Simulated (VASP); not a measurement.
Here is a VASP 6.6.1 calculation.

The input INCAR:

```
PREC = Accurate
ENCUT = 520
EDIFF = 1E-6
ISMEAR = 0
SIGMA = 0.1
LREAL = False
LASPH = True
NELM = 100
ALGO = Fast
ISIF = 2
LWAVE = False
LCHARG = False
GGA = PE
NBANDS = 26
```

File KPOINTS:

```
regular mesh
0
Gamma
  12 12 4
```

POSCAR

```
K2Be3Pd
1.0
    3.7189849063      0.0000000000      0.0000000000
   -1.8594924531      3.2207354051      0.0000000000
    0.0000000000      0.0000000000     10.8145663920
K Be Pd
2 3 1
Direct
    0.3333333333      0.6666666667      0.2190155749
    0.6666666667      0.3333333333      0.7809844251
    0.0000000000      0.0000000000      0.5000000000
    0.6666666667      0.3333333333      0.4942643296
    0.3333333333      0.6666666667      0.5057356704
    0.0000000000      0.0000000000      0.0000000000
```

Potentials or basis: VASP PAW PBE potentials, release 64 (K_sv, Be, Pd).

Command:

```console
$ cat potpaw_PBE.64/K_sv/POTCAR potpaw_PBE.64/Be/POTCAR potpaw_PBE.64/Pd/POTCAR > POTCAR
$ mpirun -np 1 vasp_std > vasp.out
```

Problem. What does it give for the pressure?

Solution. 0.1 GPa.

Problem. Predict the band gap on the k mesh.

Solution. Zero (bands 17 and 18 overlap by 2.34 eV).

Forces on the atoms (eV/Å):
```
K    0.000  0.000  0.003
K    0.000  0.000 -0.003
Be   0.000  0.000  0.000
Be   0.000  0.000 -0.005
Be   0.000  0.000  0.005
Pd   0.000  0.000  0.000
```

The PBE single point behind this (6 atoms in its input) took 12 min (wall time) on one MPI rank of Intel Xeon 8259CL. The host was shared with other jobs, which can slow a run.
